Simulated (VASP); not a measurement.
# LaFeO2 (P1) in VASP: notebook, part 2 of 2

VASP 6.6.1. The steps go on from the part before.

## 3. Single point, r2SCAN

POSCAR reads:

```
LaFeO2
1.0
    4.0840360000     -0.0116550000      0.0106190000
   -0.0116550000      4.0627950000      0.0134520000
    0.0092450000      0.0117120000      3.5327050000
La Fe O
1 1 2
Direct
    0.4922570000      0.4645650000      0.5532900000
    0.0021420000      0.9814860000      0.0503520000
    0.5274450000      0.9779630000      0.9844520000
    0.0456950000      0.4771110000      0.0256460000
```

INCAR.step1 reads:

```
PREC = Accurate
ENCUT = 520
ISMEAR = -1
SIGMA = 0.1
LREAL = F
LASPH = T
NELM = 100
NBANDS = 24
GGA = PE
ALGO = Normal
EDIFF = 1E-4
LWAVE = T
LCHARG = F
```

INCAR.step2 reads:

```
PREC = Accurate
ENCUT = 520
EDIFF = 1E-6
ISMEAR = -1
SIGMA = 0.1
LREAL = F
LASPH = T
NELM = 100
ALGO = Normal
ISIF = 2
LWAVE = F
LCHARG = T
METAGGA = R2SCAN
LMIXTAU = T
LELF = T
LVHAR = T
NBANDS = 24
ISTART = 1
```

KPOINTS reads:

```
Automatic mesh
0
Gamma
  5 5 5
  0 0.5 0.5
```

Potentials or basis: VASP PAW PBE potentials, release 64 (La, Fe, O).

The run is started by

```sh
cat potpaw_PBE.64/La/POTCAR potpaw_PBE.64/Fe/POTCAR potpaw_PBE.64/O/POTCAR > POTCAR
cp INCAR.step1 INCAR
mpirun -np 1 vasp_std > vasp.out
cp INCAR.step2 INCAR
mpirun -np 1 vasp_std > vasp.out
```

OUTCAR:

```text
PREC = Accurate
   ENCUT = 520
   EDIFF = 1E-6
   ISMEAR = -1
   LREAL = F
   LASPH = T
   NELM = 100
   ISIF = 2
   METAGGA = R2SCAN
   ISTART = 1

 ion  position               nearest neighbor table
   1  0.492  0.465  0.553-   4 2.47   3 2.49   3 2.59   4 2.62   4 2.82   2 3.29   2 3.32   2 3.36
                             2 3.38   2 3.40
   2  0.002  0.981  0.050-   3 1.95   4 2.02   4 2.06   3 2.16   1 3.29   1 3.32   1 3.36   1 3.38
                             1 3.40
   3  0.527  0.978  0.984-   2 1.95   2 2.16   1 2.49   1 2.59
   4  0.046  0.477  0.026-   2 2.02   2 2.06   1 2.47   1 2.62   1 2.82

  LATTYP: Found a triclinic cell.
 ALAT       =     5.3860521258
 B/A-ratio  =     0.7582671575
 C/A-ratio  =     1.0028791304
 COS(alpha) =     0.0008918392
 COS(beta)  =     0.4329173557
 COS(gamma) =     0.7548514999

  Lattice vectors:

 A1 = (   4.0747910000,  -0.0233670000,  -3.5220860000)
 A2 = (   4.0840360000,  -0.0116550000,   0.0106190000)
 A3 = (   0.0024100000,  -4.0745070000,  -3.5461570000)

Analysis of symmetry for initial positions (statically):
=====================================================================
 Subroutine PRICEL returns:
 Original cell was already a primitive cell.

 Routine SETGRP: Setting up the symmetry group for a
 triclinic supercell.

 Subroutine GETGRP returns: Found  1 space group operations
 (whereof  1 operations were pure point group operations)
 out of a pool of  2 trial point group operations.

The static configuration has the point symmetry C_1 .

Analysis of symmetry for dynamics (positions and initial velocities):
=====================================================================
 Subroutine PRICEL returns:
 Original cell was already a primitive cell.

 Routine SETGRP: Setting up the symmetry group for a
 triclinic supercell.

 Subroutine GETGRP returns: Found  1 space group operations
 (whereof  1 operations were pure point group operations)
 out of a pool of  2 trial point group operations.

The dynamic configuration has the point symmetry C_1 .

 Subroutine INISYM returns: Found  1 space group operations
 (whereof  1 operations are pure point group operations),
 and found     1 'primitive' translations

----------------------------------------------------------------------------------------

                                     Primitive cell

  volume of cell :      58.6152

  direct lattice vectors                    reciprocal lattice vectors
     4.084036000 -0.011655000  0.010619000     0.244859507  0.000704561 -0.000643127
    -0.011655000  4.062795000  0.013452000     0.000704562  0.246140702 -0.000817876
     0.009245000  0.011712000  3.532705000    -0.000738709 -0.000939384  0.283074254

  length of vectors
     4.084066436  4.062833987  3.532736511     0.244861365  0.246143069  0.283076776

  position of ions in fractional coordinates (direct lattice)
     0.492257000  0.464565000  0.553290000
     0.002142000  0.981486000  0.050352000
     0.527445000  0.977963000  0.984452000
     0.045695000  0.477111000  0.025646000

  ion indices of the primitive-cell ions
   primitive index   ion index
                 1           1
                 2           2
                 3           3
                 4           4

----------------------------------------------------------------------------------------

 KPOINTS: Automatic mesh

Automatic generation of k-mesh.
 Grid dimensions read from file:
 generate k-points for:    5    5    5

 Generating k-lattice:

  Cartesian coordinates                     Fractional coordinates (reciprocal lattice)
     0.048971901  0.000140912 -0.000128625     0.200000000  0.000000000  0.000000000
     0.000140912  0.049228140 -0.000163575    -0.000000000  0.200000000  0.000000000
    -0.000147742 -0.000187877  0.056614851     0.000000000 -0.000000000  0.200000000

  Length of vectors
     0.048972273  0.049228614  0.056615355

  Shift w.r.t. Gamma in fractional coordinates (k-lattice)
     0.000000000  0.500000000  0.500000000

 Subroutine IBZKPT returns following result:
 ===========================================

 Found     63 irreducible k-points:

 Following reciprocal coordinates:
            Coordinates               Weight
  0.000000  0.100000  0.100000      2.000000
  0.200000  0.100000  0.100000      2.000000
  0.400000  0.100000  0.100000      2.000000
 -0.400000  0.100000  0.100000      2.000000
 -0.200000  0.100000  0.100000      2.000000
  0.000000  0.300000  0.100000      2.000000
[... 16 lines left out ...]
  0.400000 -0.100000  0.100000      2.000000
 -0.400000 -0.100000  0.100000      2.000000
 [... further k-points ...]
   k-points           NKPTS =     63   k-points in BZ     NKDIM =     63   number of bands    NBANDS=     24
   number of dos      NEDOS =    301   number of ions     NIONS =      4
   total plane-waves  NPLWV =  25200
   dimension x,y,z NGX =    30 NGY =   30 NGZ =   28
   dimension x,y,z NGXF=    60 NGYF=   60 NGZF=   56
   ions per type =               1   1   2
   NGX,Y,Z   is equivalent  to a cutoff of  12.21, 12.28, 13.18 a.u.
   NGXF,Y,Z  is equivalent  to a cutoff of  24.42, 24.55, 26.35 a.u.
 SYSTEM =  unknown system
   PREC   = accura    normal or accurate (medium, high low for compatibility)
   ISTART =      1    job   : 0-new  1-cont  2-samecut
   ICHARG =      0    charge: 1-file 2-atom 10-const
   ISPIN  =      1    spin polarized calculation?
   LNONCOLLINEAR =      F non collinear calculations
   LSORBIT =      F    spin-orbit coupling
   LASPH  =      T    aspherical Exc in radial PAW
   ENCUT  =  520.0 eV  38.22 Ry    6.18 a.u.   7.59  7.55  6.57*2*pi/ulx,y,z
   NELM   =    100;   NELMIN=  2; NELMDL=  0     # of ELM steps
   EDIFF  = 0.1E-05   stopping-criterion for ELM
   LREAL  =      F    real-space projection
   EDIFFG = 0.1E-04   stopping-criterion for IOM
   NSW    =      0    number of steps for IOM
   IBRION =     -1    ionic relax: 0-MD 1-quasi-New 2-CG
   NFREE  =      0    steps in history (QN), initial steepest desc. (CG)
   ISIF   =      2    stress and relaxation
   ISYM   =      2    0-nonsym 1-usesym 2-fastsym
   POTIM  = 0.5000    time-step for ionic-motion
   TEBEG  =    0.0;   TEEND  =   0.0 temperature during run
   PSTRESS=    0.0 pullay stress
   NELECT =      31.0000    total number of electrons
   NUPDOWN=      -1.0000    fix difference up-down
   EMIN   =  10.00;   EMAX   =-10.00  energy-range for DOS
   EFERMI =   0.00;   METHOD = LEGACY
   ISMEAR =    -1;   SIGMA  =   0.10  broadening in eV -4-tet -1-fermi 0-gaus
   EFERMI_NEDOS =   21; number of points for ismear=-14 and -15
   IALGO  =     38    algorithm
   IMIX   =      4    mixing-type and parameters
     AMIX     =   0.40;   BMIX     =  1.00
     AMIX_MAG =   1.60;   BMIX_MAG =  1.00
  volume/ion in A,a.u.               =      14.65        98.89
  Fermi-wavevector in a.u.,A,eV,Ry     =   1.323910  2.501828 23.847453  1.752738
  Thomas-Fermi vector in A             =   2.453484
   LORBIT       =      0    0 simple, 1 ext, 2 COOP (PROOUT), +10 PAW based schemes
   METAGGA = R2SCAN    functional components
   LHFCALC =     F    Hartree Fock is set to
   AEXX    =    0.0000 exact exchange contribution
   IVDW    =     0    specifies the selected vdW correction
   LEPSILON=     F    determine dielectric tensor
   LRPA    =     F    only Hartree local field effects (RPA)
 non-spin polarized calculation
  energy-cutoff  :      520.00
  volume of cell :       58.62
 maximum number of plane-waves:      1590
 NGX is ok and might be reduce to    30
   NGX = 15   NGY = 15   NGZ = 13

 number of electron      31.0000003 magnetization

 Free energy of the ion-electron system (eV)
  ---------------------------------------------------
  ext. energy  EPLUGINS =         0.00000000
  ---------------------------------------------------
  free energy    TOTEN  =       -64.27464374 eV

  energy without entropy =      -64.14594301  energy(sigma->0) =      -64.21029337

 E-fermi :   7.3841     XC(G=0): -11.6260

 val. band max:        7.3671435165   @ k =   0.2000   0.5000   0.5000
 cond. band min:       7.3889773707   @ k =   0.2000   0.5000   0.3000
 fundamental gap:      0.0218338542
 Fermi energy:         7.3840918805

 k-point     1 :       0.0000    0.1000    0.1000
  band No.  band energies     occupation
      1     -26.4702      2.00000
      2     -13.0432      2.00000
      3     -12.4321      2.00000
      4      -9.6264      2.00000
      5      -9.4903      2.00000
      6      -9.1659      2.00000
[... 637 lines left out ...]
     23      10.2656      0.00000
     24      10.2864      0.00000

 [... further k-points ...]
[... 5 lines left out ...]
  --------------------------------------------------------------------------------------
  -------------------------------------------------------------------------------------
  Total       -6.3970247     -7.5557229     -3.8415494      0.2156815     -0.2628559     -0.2080395
  in kB     -174.8550038   -206.5266318   -105.0041496      5.8953959     -7.1848499     -5.6865115
  external PRESSURE =    -162.1285951 kB  Pullay stress =       0.0000000 kB

 VOLUME and BASIS-vectors are now :
 -----------------------------------------------------------------------------
  energy-cutoff  :      520.00
  volume of cell :       58.62
      direct lattice vectors                 reciprocal lattice vectors
     4.084036000 -0.011655000  0.010619000     0.244859507  0.000704561 -0.000643127
    -0.011655000  4.062795000  0.013452000     0.000704562  0.246140702 -0.000817876
     0.009245000  0.011712000  3.532705000    -0.000738709 -0.000939384  0.283074254

 POSITION                                       TOTAL-FORCE (eV/Angst)
 -----------------------------------------------------------------------------------
      2.01010      1.88818      1.96609         0.198277      0.191324     -0.321408
     -0.00223      3.98814      0.19110         0.835122     -0.236334     -0.678685
      2.15181      3.97865      3.49653        -0.552570     -0.008627      0.609492
      0.18130      1.93817      0.09750        -0.480829      0.053637      0.390600
 -----------------------------------------------------------------------------------
    total drift:                                0.002779      0.002556     -0.000264

  FREE ENERGIE OF THE ION-ELECTRON SYSTEM (eV)
  ---------------------------------------------------
  free  energy   TOTEN  =       -64.2746437380 eV

  energy  without entropy=      -64.1459430103  energy(sigma->0) =      -64.21029337
```

Run time: 4.8 min. Hardware: 1 thread of Intel Xeon Platinum 8375C at 2.90GHz (Ice Lake), shared host; peak memory 0.25 GiB.

What came out:

```yaml
Free_energy: -64.2746 eV
Pressure: -16.2 GPa
Largest_force: 1.102 eV/Å
```

Forces on the atoms (eV/Å):
```
La   0.198  0.191 -0.321
Fe   0.835 -0.236 -0.679
O   -0.553 -0.009  0.609
O   -0.481  0.054  0.391
```

Caveat: the PAW data sets were made with another functional, which shifts forces and pressure a little; spin-orbit coupling is left out, which moves the levels of the heavy elements; an odd number of electrons without spin polarisation forces a metal; a magnetic or distorted state may lie lower; the run has no spin polarisation; semilocal functionals often make such compounds metallic where correlation or magnetic order opens a gap, which also shifts bond lengths.
